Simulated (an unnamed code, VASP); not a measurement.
One calculation of VSnTe3, two programs

```
V Sn Te
1.0
     4.98784    0.00000    0.00000
    -2.49392    4.31959    0.00000
     0.00000    0.00000    6.15771
V Sn Te
1 1 3
Direct
  0.33333 0.66667 0.50000
  0.66667 0.33333 0.00000
  0.00000 0.00000 0.75525
  0.00000 0.00000 0.24475
  0.66667 0.33333 0.50000
```

Change from the starting cell: species swapped into the GaNi3As type (P-6m2, No. 187).

Alike in both runs: task relaxation of cell and atoms; functional PBE; k mesh 4 × 4 × 3; occupations gaussian, width 0.2 eV; collinear spin.

|  | VASP | unnamed code |
| --- | --- | --- |
| version | VASP 6.6.1 | unnamed code |
| potentials or method | VASP PAW PBE potentials, release 64 (V_sv, Sn_d, Te) | scalar-relativistic, plane waves, PAW |
| plane-wave cutoff (eV) | 600 | 420 |
| valence electrons in the cell | 45 | 75 |

|  | VASP | unnamed code | unnamed code less VASP |
| --- | --- | --- | --- |
| gap on the k mesh at the Fermi level, each at its own relaxed structure (eV) | none | none | - |
| net moment per atom (μB) | 0.00 | 0.41 | +0.410 |
| size of the moment on the site where the two differ most (μB) | 0.00 | 2.09 | +2.085 |
| relaxed volume (Å³/atom) | 28.96 | 29.42 | +0.452 |
| relaxed length of the cell vector where the two differ most in proportion (Å) | 8.421 | 8.141 | -0.2800 |

The net moments are unlike, so the other rows may belong to different states. Site moments also hang on the region over which each program counts them. A gap of «none» marks a metal or a gap that the smearing closes. VASP's potentials hold 45 valence electrons a cell and the unnamed code's 75, so a difference there can come from the potentials and not from the codes.

The k mesh is coarse, so the values compare programs but aren't converged. Neither program's run includes spin-orbit coupling.

Cost of the runs:

|  | VASP | unnamed code |
| --- | --- | --- |
| wall time | not given | 62 s |
| run on | 1 core | 1 thread |
| processor | Intel Xeon Platinum 8259CL (Skylake/Cascade Lake) | Intel Xeon 6975P-C (Granite Rapids) |
| launch command | `mpirun -np 1 vasp_std > vasp.out` | `dft run input.yaml --threads 1 --pin off --max-ram 2560MiB --backend cpu --events-out ev --progress --plain --runs-dir out` |

Each run was timed once on a host shared with other jobs, which can slow it. The unnamed code's time covers its whole relaxation, of 10 steps. The unnamed code was a development build. These times show the scale of the cost.
